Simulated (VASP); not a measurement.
**KF: single point with PBE**

KF:

```
K F
1.0
     0.00000    2.71054    2.60889
     2.85284    0.00000    2.60889
     2.85284    2.71054    0.00000
K F
1 1
Direct
  0.00000 0.00000 0.00000
  0.50000 0.50000 0.50000
```

This cell differs from its parent crystal: normal strain along x +0.0525, normal strain along z -0.0375.

```yaml
Program: VASP 6.6.1
Task: single point
Functional: PBE
Potentials_or_basis: VASP PAW PBE potentials, release 64 (K_sv, F)
Cutoff: 520 eV
k_mesh: 8 × 8 × 8
Occupations: gaussian, width 0.05 eV
Spin: no spin polarisation
```

```yaml
Pressure: 0.1 GPa
Band_gap_on_the_k_mesh: 5.80 eV
```

Stress tensor (GPa, compression positive):
```
-1.80  0.00  0.00
 0.00 -0.08  0.00
 0.00  0.00  2.11
```

Levels at points of the mesh, in eV from the valence-band top:
```
           k point  band 4  band 5  band 6  band 7  band 8  band 9  band 10  band 11  band 12  band 13
(0.00, 0.00, 0.00)   -9.61   -9.61   -0.10   -0.06    0.00    5.80    10.24    10.53    10.72    11.74
(0.50, 0.00, 0.00)   -9.69   -9.60   -0.80   -0.38   -0.36    8.76    10.12    11.56    12.02    13.80
(0.50, 0.50, 0.00)   -9.86   -9.83   -0.19   -0.18   -0.13    7.96    10.01    11.70    13.25    13.60
(0.50, 0.00, 0.50)   -9.84   -9.78   -0.29   -0.17   -0.06    8.12     9.93    11.34    13.24    13.47
(0.00, 0.50, 0.50)   -9.77   -9.74   -0.38   -0.12   -0.05    8.27     9.94    10.87    13.31    13.68
```

It took 92 s on 1 thread of Oxide Virtual Turin-like Processor, on a shared host, peak memory 0.17 GiB.

Caveat: the cell differs from its parent crystal (normal strain along x +0.0525, normal strain along z -0.0375). A k mesh can miss the band edges.
